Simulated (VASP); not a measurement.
## Ta2Sn3: single point with PBE

The system is Ta2Sn3.

```
CELL_PARAMETERS angstrom
4.15302 -2.28060 0.00214
4.15302 2.28060 0.00214
-0.27631 0.00000 5.51417
ATOMIC_POSITIONS crystal
Ta 0.67571 0.67571 0.60458
Ta 0.32429 0.32429 0.39542
Sn 0.00000 0.00000 0.50000
Sn 0.65903 0.65903 0.11086
Sn 0.34097 0.34097 0.88914
```

```
Program             : VASP 6.6.1
Task                : single point
Functional          : PBE
Potentials or basis : VASP PAW PBE potentials, release 64 (Ta_pv, Sn_d)
Cutoff              : 500 eV
k mesh              : 8 × 8 × 6
Occupations         : gaussian, width 0.1 eV
Spin                : no spin polarisation
```

| Item | Value |
| --- | --- |
| Pressure | 16.3 GPa |
| Largest force | 0.006 eV/Å |
| Band gap on the k mesh | zero (bands 32 and 33 overlap by 0.71 eV) |

Forces on the atoms (eV/Å):
```
Ta   0.000  0.000  0.006
Ta   0.000  0.000 -0.006
Sn   0.000  0.000  0.000
Sn  -0.001  0.000 -0.004
Sn   0.001  0.000  0.004
```

Levels at points of the mesh, in eV from the Fermi level:
```csv
k point,band 29,band 30,band 31,band 32,band 33,band 34,band 35,band 36
"(0.00, 0.00, 0.00)",-1.85,-1.24,-1.08,-0.07,0.27,0.43,2.14,2.68
"(0.50, 0.00, 0.00)",-1.97,-1.88,-1.37,-1.15,-0.11,0.01,2.04,2.14
"(0.50, 0.50, 0.00)",-1.76,-1.68,-1.38,-1.19,0.01,0.32,1.91,2.34
"(0.00, 0.00, 0.50)",-2.01,-1.72,-1.53,-1.44,0.72,1.55,1.75,2.62
"(0.50, 0.00, 0.50)",-2.56,-1.68,-1.50,-1.25,1.07,1.43,1.68,2.17
"(0.50, 0.50, 0.50)",-2.19,-1.46,-1.38,-1.18,1.23,1.26,1.32,2.52
```

It took 5.4 min on 1 thread of Oxide Virtual Turin-like Processor (shared host), peak memory 0.44 GiB.

Caveat: the cell stands under pressure; spin-orbit coupling is left out, which moves the levels of the heavy elements.
